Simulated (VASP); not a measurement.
# BeZn2Se3 (P6/mmm) in VASP: notebook

Runs on BeZn2Se3. Level: PBE. Tasks: single point.

Program: VASP 6.6.1. These are calculated values, not measurements. Logs are shortened: lines on timing, memory, paths and dates and some standing lists are left out, and cuts for length are marked.

## (1) The cell of the first run

It takes space group P6/mmm (No. 191, hexagonal). Conventional cell: a = 5.071 Å, b = 5.071 Å, c = 4.936 Å, α = 90.00°, β = 90.00°, γ = 120.00°. Be (site symmetry 6/mmm) has 8 Se at 2.47 to 2.93 Å within 3.3 Å. Zn (site symmetry -6m2) has 5 Se at 2.47 to 2.93 Å and 3 Zn at 2.93 Å within 3.3 Å. Within 3.3 Å of Se (site symmetry 6/mmm) lie 2 Be at 2.47 Å and 6 Zn at 2.93 Å. Within 3.3 Å of Se (site symmetry -6m2) lie 2 Zn at 2.47 Å and 3 Se at 2.93 Å and 3 Be at 2.93 Å.

The cell was generated, and may not be a known phase.

## (2) Single point, PBE

INCAR reads:

```
SYSTEM = BeZn2Se3
ALGO = Normal
EDIFF = 1E-6
ENCUT = 600
GGA = PE
GGA_COMPAT = .FALSE.
ISIF = 2
ISMEAR = 0
LASPH = .TRUE.
LCHARG = .FALSE.
LREAL = .FALSE.
LWAVE = .FALSE.
NBANDS = 31
NELM = 120
PREC = Accurate
SIGMA = 0.15
```

KPOINTS reads:

```
k-points
0
G
  3 3 2
  0 0 0
```

POSCAR reads:

```
BeZn2Se3
1.0
    5.0708185080      0.0000000000      0.0000000000
   -2.5354092540      4.3914576459      0.0000000000
    0.0000000000      0.0000000000      4.9361855599
Be Zn Se
1 2 3
Direct
    0.0000000000      0.0000000000      0.0000000000
    0.3333333333      0.6666666667      0.5000000000
    0.6666666667      0.3333333333      0.5000000000
    0.0000000000      0.0000000000      0.5000000000
    0.3333333333      0.6666666667      0.0000000000
    0.6666666667      0.3333333333      0.0000000000
```

Potentials or basis: VASP PAW PBE potentials, release 64 (Be, Zn, Se).

Run with:

```
cat potpaw_PBE.64/Be/POTCAR potpaw_PBE.64/Zn/POTCAR potpaw_PBE.64/Se/POTCAR > POTCAR
mpirun -np 1 vasp_std > vasp.out
```

OUTCAR:

```text
SYSTEM = BeZn2Se3
   EDIFF = 1E-6
   ENCUT = 600
   GGA = PE
   ISIF = 2
   ISMEAR = 0
   LASPH = .TRUE.
   LREAL = .FALSE.
   NELM = 120
   PREC = Accurate

 ion  position               nearest neighbor table
   1  0.000  0.000  0.000-   4 2.47   4 2.47
   2  0.333  0.667  0.500-   5 2.47   5 2.47   3 2.93   3 2.93   3 2.93
   3  0.667  0.333  0.500-   6 2.47   6 2.47   2 2.93   2 2.93   2 2.93
   4  0.000  0.000  0.500-   1 2.47   1 2.47
   5  0.333  0.667  0.000-   2 2.47   2 2.47
   6  0.667  0.333  0.000-   3 2.47   3 2.47

  LATTYP: Found a hexagonal cell.
 ALAT       =     5.0708185080
 C/A-ratio  =     0.9734494642

  Lattice vectors:

 A1 = (   5.0708185080,   0.0000000000,   0.0000000000)
 A2 = (  -2.5354092540,   4.3914576459,   0.0000000000)
 A3 = (   0.0000000000,   0.0000000000,   4.9361855599)

Analysis of symmetry for initial positions (statically):
=====================================================================
 Subroutine PRICEL returns:
 Original cell was already a primitive cell.

 Routine SETGRP: Setting up the symmetry group for a
 hexagonal supercell.

 Subroutine GETGRP returns: Found 24 space group operations
 (whereof 24 operations were pure point group operations)
 out of a pool of 24 trial point group operations.

The static configuration has the point symmetry D_6h.

Analysis of symmetry for dynamics (positions and initial velocities):
=====================================================================
 Subroutine PRICEL returns:
 Original cell was already a primitive cell.

 Routine SETGRP: Setting up the symmetry group for a
 hexagonal supercell.

 Subroutine GETGRP returns: Found 24 space group operations
 (whereof 24 operations were pure point group operations)
 out of a pool of 24 trial point group operations.

The dynamic configuration has the point symmetry D_6h.

 Subroutine INISYM returns: Found 24 space group operations
 (whereof 24 operations are pure point group operations),
 and found     1 'primitive' translations

----------------------------------------------------------------------------------------

                                     Primitive cell

  volume of cell :     109.9204

  direct lattice vectors                    reciprocal lattice vectors
     5.070818508  0.000000000  0.000000000     0.197206821  0.113857411  0.000000000
    -2.535409254  4.391457646  0.000000000     0.000000000  0.227714823  0.000000000
     0.000000000  0.000000000  4.936185560     0.000000000  0.000000000  0.202585577

  length of vectors
     5.070818508  5.070818508  4.936185560     0.227714823  0.227714823  0.202585577

  position of ions in fractional coordinates (direct lattice)
     0.000000000  0.000000000  0.000000000
     0.333333333  0.666666667  0.500000000
     0.666666667  0.333333333  0.500000000
     0.000000000  0.000000000  0.500000000
     0.333333333  0.666666667  0.000000000
     0.666666667  0.333333333  0.000000000

  ion indices of the primitive-cell ions
   primitive index   ion index
                 1           1
                 2           2
                 3           3
                 4           4
                 5           5
                 6           6

----------------------------------------------------------------------------------------

 KPOINTS: k-points

Automatic generation of k-mesh.
 Grid dimensions read from file:
 generate k-points for:    3    3    2

 Generating k-lattice:

  Cartesian coordinates                     Fractional coordinates (reciprocal lattice)
     0.065735607  0.037952470  0.000000000     0.333333333  0.000000000  0.000000000
     0.000000000  0.075904941  0.000000000     0.000000000  0.333333333  0.000000000
     0.000000000  0.000000000  0.101292789     0.000000000  0.000000000  0.500000000

  Length of vectors
     0.075904941  0.075904941  0.101292789

  Shift w.r.t. Gamma in fractional coordinates (k-lattice)
     0.000000000  0.000000000  0.000000000

 Subroutine IBZKPT returns following result:
 ===========================================

 Found      6 irreducible k-points:

 Following reciprocal coordinates:
            Coordinates               Weight
  0.000000  0.000000  0.000000      1.000000
  0.333333  0.000000  0.000000      6.000000
  0.333333  0.333333  0.000000      2.000000
  0.000000  0.000000  0.500000      1.000000
  0.333333  0.000000  0.500000      6.000000
  0.333333  0.333333  0.500000      2.000000
   k-points           NKPTS =      6   k-points in BZ     NKDIM =      6   number of bands    NBANDS=     31
   number of dos      NEDOS =    301   number of ions     NIONS =      6
   total plane-waves  NPLWV =  70560
   dimension x,y,z NGX =    42 NGY =   42 NGZ =   40
   dimension x,y,z NGXF=    84 NGYF=   84 NGZF=   80
   ions per type =               1   2   3
   NGX,Y,Z   is equivalent  to a cutoff of  13.77, 13.77, 13.47 a.u.
   NGXF,Y,Z  is equivalent  to a cutoff of  27.54, 27.54, 26.94 a.u.
 SYSTEM =  BeZn2Se3
   PREC   = accura    normal or accurate (medium, high low for compatibility)
   ISTART =      0    job   : 0-new  1-cont  2-samecut
   ICHARG =      2    charge: 1-file 2-atom 10-const
   ISPIN  =      1    spin polarized calculation?
   LNONCOLLINEAR =      F non collinear calculations
   LSORBIT =      F    spin-orbit coupling
   LASPH  =      T    aspherical Exc in radial PAW
   ENCUT  =  600.0 eV  44.10 Ry    6.64 a.u.  10.13 10.13  9.86*2*pi/ulx,y,z
   NELM   =    120;   NELMIN=  2; NELMDL= -5     # of ELM steps
   EDIFF  = 0.1E-05   stopping-criterion for ELM
   LREAL  =      F    real-space projection
   EDIFFG = 0.1E-04   stopping-criterion for IOM
   NSW    =      0    number of steps for IOM
   IBRION =     -1    ionic relax: 0-MD 1-quasi-New 2-CG
   NFREE  =      0    steps in history (QN), initial steepest desc. (CG)
   ISIF   =      2    stress and relaxation
   ISYM   =      2    0-nonsym 1-usesym 2-fastsym
   POTIM  = 0.5000    time-step for ionic-motion
   TEBEG  =    0.0;   TEEND  =   0.0 temperature during run
   PSTRESS=    0.0 pullay stress
   NELECT =      44.0000    total number of electrons
   NUPDOWN=      -1.0000    fix difference up-down
   EMIN   =  10.00;   EMAX   =-10.00  energy-range for DOS
   EFERMI =   0.00;   METHOD = LEGACY
   ISMEAR =     0;   SIGMA  =   0.15  broadening in eV -4-tet -1-fermi 0-gaus
   EFERMI_NEDOS =   21; number of points for ismear=-14 and -15
   IALGO  =     38    algorithm
   IMIX   =      4    mixing-type and parameters
     AMIX     =   0.40;   BMIX     =  1.00
     AMIX_MAG =   1.60;   BMIX_MAG =  1.00
  volume/ion in A,a.u.               =      18.32       123.63
  Fermi-wavevector in a.u.,A,eV,Ry     =   1.206516  2.279984 19.805730  1.455680
  Thomas-Fermi vector in A             =   2.342181
   LORBIT       =      0    0 simple, 1 ext, 2 COOP (PROOUT), +10 PAW based schemes
   GGA     = PE    functional components
   LHFCALC =     F    Hartree Fock is set to
   AEXX    =    0.0000 exact exchange contribution
   IVDW    =     0    specifies the selected vdW correction
   LEPSILON=     F    determine dielectric tensor
   LRPA    =     F    only Hartree local field effects (RPA)
 non-spin polarized calculation
 Gauss-broadening in eV      SIGMA  =   0.15
  energy-cutoff  :      600.00
  volume of cell :      109.92
 maximum number of plane-waves:      3692
 NGX is ok and might be reduce to    42

 number of electron      44.0000019 magnetization

 Free energy of the ion-electron system (eV)
  ---------------------------------------------------
  ext. energy  EPLUGINS =         0.00000000
  ---------------------------------------------------
  free energy    TOTEN  =       -16.37463101 eV

  energy without entropy =      -16.32308545  energy(sigma->0) =      -16.34885823

 E-fermi :   4.3294     XC(G=0): -10.3265

 val. band max:        4.2890269132   @ k =   0.3333   0.0000   0.5000
 cond. band min:       4.4396971976   @ k =   0.0000   0.0000   0.0000
 fundamental gap:      0.1506702844
 Fermi energy:         4.3294067815

 k-point     1 :       0.0000    0.0000    0.0000
  band No.  band energies     occupation
      1     -10.5920      2.00000
      2      -8.8332      2.00000
      3      -7.6054      2.00000
      4      -3.3596      2.00000
      5      -3.3596      2.00000
      6      -3.2733      2.00000
[... 23 lines left out ...]
     30      10.5732      0.00000
     31      10.5732      0.00000

 k-point     2 :       0.3333    0.0000    0.0000
  band No.  band energies     occupation
      1     -10.0437      2.00000
      2      -8.9973      2.00000
      3      -8.2883      2.00000
      4      -3.5079      2.00000
      5      -3.4145      2.00000
      6      -3.3027      2.00000
[... 23 lines left out ...]
     30      10.6485      0.00000
     31      10.6853      0.00000

 k-point     3 :       0.3333    0.3333    0.0000
  band No.  band energies     occupation
      1      -9.2220      2.00000
      2      -9.1398      2.00000
      3      -9.1398      2.00000
      4      -3.3854      2.00000
      5      -3.3516      2.00000
      6      -3.3516      2.00000
[... 23 lines left out ...]
     30      10.7412      0.00000
     31      10.9043      0.00000

 k-point     4 :       0.0000    0.0000    0.5000
  band No.  band energies     occupation
      1     -10.0485      2.00000
      2      -9.3872      2.00000
      3      -7.3010      2.00000
      4      -3.8232      2.00000
      5      -3.5415      2.00000
      6      -3.3625      2.00000
[... 23 lines left out ...]
     30       9.9631      0.00000
     31      10.6103      0.00000

 k-point     5 :       0.3333    0.0000    0.5000
  band No.  band energies     occupation
      1      -9.5870      2.00000
      2      -9.2393      2.00000
      3      -8.0672      2.00000
      4      -3.7900      2.00000
      5      -3.5947      2.00000
      6      -3.4835      2.00000
[... 23 lines left out ...]
     30       9.5213      0.00000
     31      10.2606      0.00000

 k-point     6 :       0.3333    0.3333    0.5000
  band No.  band energies     occupation
      1      -9.1638      2.00000
      2      -8.8879      2.00000
      3      -8.8879      2.00000
      4      -3.6796      2.00000
      5      -3.6796      2.00000
      6      -3.6431      2.00000
[... 23 lines left out ...]
     30       9.6695      0.00000
     31       9.6695      0.00000

------------------------ aborting loop because EDIFF is reached ----------------------------------------

  FORCE on cell =-STRESS in cart. coord.  units (eV):
  Direction    XX          YY          ZZ          XY          YZ          ZX
  --------------------------------------------------------------------------------------
  -------------------------------------------------------------------------------------
  Total        0.0211961      0.0211961      0.1821567      0.0000000     -0.0000000      0.0000000
  in kB        0.3089502      0.3089502      2.6550789      0.0000000     -0.0000000      0.0000000
  external PRESSURE =       1.0909931 kB  Pullay stress =       0.0000000 kB

 VOLUME and BASIS-vectors are now :
 -----------------------------------------------------------------------------
  energy-cutoff  :      600.00
  volume of cell :      109.92
      direct lattice vectors                 reciprocal lattice vectors
     5.070818508  0.000000000  0.000000000     0.197206821  0.113857411  0.000000000
    -2.535409254  4.391457646  0.000000000     0.000000000  0.227714823  0.000000000
     0.000000000  0.000000000  4.936185560     0.000000000  0.000000000  0.202585577

 POSITION                                       TOTAL-FORCE (eV/Angst)
 -----------------------------------------------------------------------------------
      0.00000      0.00000      0.00000        -0.000000      0.000000     -0.000000
     -0.00000      2.92764      2.46809         0.000000     -0.000000     -0.000000
      2.53541      1.46382      2.46809        -0.000000      0.000000     -0.000000
      0.00000      0.00000      2.46809        -0.000000      0.000000     -0.000000
     -0.00000      2.92764      0.00000        -0.000000      0.000000      0.000000
      2.53541      1.46382      0.00000         0.000000      0.000000     -0.000000
 -----------------------------------------------------------------------------------
    total drift:                                0.000000      0.000000     -0.000000

  FREE ENERGIE OF THE ION-ELECTRON SYSTEM (eV)
  ---------------------------------------------------
  free  energy   TOTEN  =       -16.3746310058 eV

  energy  without entropy=      -16.3230854473  energy(sigma->0) =      -16.34885823
```

It took 29 s on 1 thread of Intel Xeon 8481C, shared host; peak memory 0.25 GiB.

What came out:

```yaml
Free_energy: -16.3746 eV
Pressure: 0.1 GPa
Band_gap_on_the_k_mesh: zero (bands 22 and 23 overlap by 1.46 eV)
```

Caveat: the k points lie up to 0.64 Å⁻¹ apart, too coarse for converged energies and pressures of a metal.

## (3) Single point, PBE

This run uses another cell than the first one, of 22.66 Å³/atom.

INCAR reads:

```
PREC = Accurate
ENCUT = 600
EDIFF = 1E-6
ISMEAR = 0
SIGMA = 0.15
LREAL = False
LASPH = True
NELM = 120
ALGO = Normal
ISIF = 2
LWAVE = False
LCHARG = True
GGA = PE
LELF = True
LVHAR = True
NBANDS = 31
GGA_COMPAT = False
```

KPOINTS reads:

```
regular mesh
0
Gamma
  3 3 3
```

POSCAR reads:

```
BeZn2Se3
1.0
    6.3791621939      0.0000000031      0.0000000000
   -3.1895810996      5.5245165132      0.0000000000
    0.0000000000      0.0000000000      3.8582975510
Be Zn Se
1 2 3
Direct
    0.0000000000      0.0000000000      0.0000000000
    0.6666666667      0.3333333333      0.0000000000
    0.3333333333      0.6666666667      0.0000000000
    0.0000000000      0.5000000000      0.5000000000
    0.5000000000      0.5000000000      0.5000000000
    0.5000000000      0.0000000000      0.5000000000
```

Potentials or basis: VASP PAW PBE potentials, release 64 (Be, Zn, Se).

Run with:

```
cat potpaw_PBE.64/Be/POTCAR potpaw_PBE.64/Zn/POTCAR potpaw_PBE.64/Se/POTCAR > POTCAR
mpirun -np 1 vasp_std > vasp.out
```

Wall time 58 s (1 thread of Intel Xeon 8481C, shared host); peak memory 0.3 GiB.

It converged, with:

```yaml
Free_energy: -13.0707 eV
Pressure: 0.1 GPa
Band_gap_on_the_k_mesh: zero (bands 22 and 23 overlap by 0.73 eV)
```

Stress tensor (GPa, compression positive):
```
 0.20  0.00  0.00
 0.00  0.20  0.00
 0.00  0.00 -0.01
```

Levels at points of the mesh, in eV from the Fermi level:
| k point | band 20 | band 21 | band 22 | band 23 | band 24 | band 25 |
| --- | --- | --- | --- | --- | --- | --- |
| (0.00, 0.00, 0.00) | -0.50 | -0.29 | 0.44 | 0.44 | 0.44 | 3.69 |

Caveat: the k points lie up to 0.54 Å⁻¹ apart, too coarse for converged energies and pressures of a metal; semilocal functionals underestimate gaps, and a narrow one can read as zero.

The gap in the log of VASP goes by the Fermi energy; the results here count the filled bands.